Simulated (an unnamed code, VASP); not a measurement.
## One calculation of GaH, two programs

```xyz
2
Lattice="2.6480 0.0000 0.0000 0.0000 2.6480 0.0000 0.0000 0.0000 3.5666" Properties=species:S:1:pos:R:3 pbc="T T T"
Ga    1.3240    1.3240    1.7833
H     1.3240    1.3240    0.0000
```

Alike in both runs: functional PBE; k mesh 4 × 4 × 5; occupations gaussian, width 0.15 eV; no spin polarisation.

The unnamed code relaxed the structure, and its values are those at the end. VASP's run is a single point on that final structure, the one shown.

|  | VASP | unnamed code |
| --- | --- | --- |
| version | VASP 6.6.1 | unnamed code |
| potentials or method | VASP PAW PBE potentials, release 64 (Ga_d, H) | scalar-relativistic, plane waves, PAW |
| plane-wave cutoff (eV) | 520 | 420 |
| valence electrons in the cell | 14 | 14 |

```csv
,VASP,unnamed code,unnamed code less VASP
gap on the k mesh at the Fermi level (eV),none,none,-
pressure (GPa),0.1,0.1,-0.04
```

A gap of «none» marks a metal or a gap that the smearing closes.

The k mesh is coarse, so the values compare programs but aren't converged.

How long it took:

- unnamed code: 8.4 s of wall time on 1 thread of an Arm Neoverse V1, started by `dft run input.yaml --threads 1 --pin off --max-ram 2560MiB --backend cpu --events-out ev --progress --plain --runs-dir out`.

Each run was timed once on a host shared with other jobs, which can slow it. The unnamed code's time covers its whole relaxation, of 13 steps. The unnamed code was a development build.
